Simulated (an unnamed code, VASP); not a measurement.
# MoS2 in VASP and in the unnamed code

```
Mo S
1.0
     3.14000    0.00000    0.00000
    -1.57000    2.71932    0.00000
     0.00000    0.00000   12.40470
Mo S
2 4
Cartesian
  0.0000 1.8129 3.1012
  1.5700 0.9064 9.3035
  0.0000 1.8129 7.7315
  1.5700 0.9064 1.5292
  0.0000 1.8129 10.8755
  1.5700 0.9064 4.6732
```

Change from the starting cell: z stretched by -1 %, ions relaxed.

Alike in both runs: functional PBE; k mesh 16 × 16 × 4; occupations fermi-dirac, width 0.02 eV; collinear spin.

The unnamed code relaxed the structure, and its values are those at the end. VASP's run is a single point on that final structure, the one shown.

|  | VASP | unnamed code |
| --- | --- | --- |
| version | VASP 6.6.1 | unnamed code |
| potentials or method | VASP PAW PBE potentials, release 64 (Mo_sv, S) | plane-wave PAW, scalar-relativistic |
| plane-wave cutoff (eV) | 500 | 420 |
| valence electrons in the cell | 52 | 52 |

VASP gave:

* gap on the k mesh at the Fermi level (eV): 0.95
* pressure (GPa): 3.9
* rms of the force components (eV/Å): 0.006
* net moment per atom (μB): 0.00

**Question.** What did the unnamed code give for the same quantities?

**Answer.** gap on the k mesh at the Fermi level (eV): 0.93; pressure (GPa): 4.0; rms of the force components (eV/Å): 0.000; net moment per atom (μB): 0.00.

The functional is the same, so the differences come from potentials, cutoffs and numerics. The unnamed code's warnings: seeded moment not kept, stress scf threshold loose.

Run times:

- unnamed code: 33 s of wall time on 1 thread of an AMD EPYC 9R45 (Zen 5), started by `dft run input.yaml --threads 1 --pin off --max-ram 3072MiB --backend cpu --events-out ev --progress --plain --runs-dir out`.

Each run was timed once on a shared host, so it is rough. The unnamed code's time covers its whole relaxation, of 4 steps. The unnamed code was a development build.
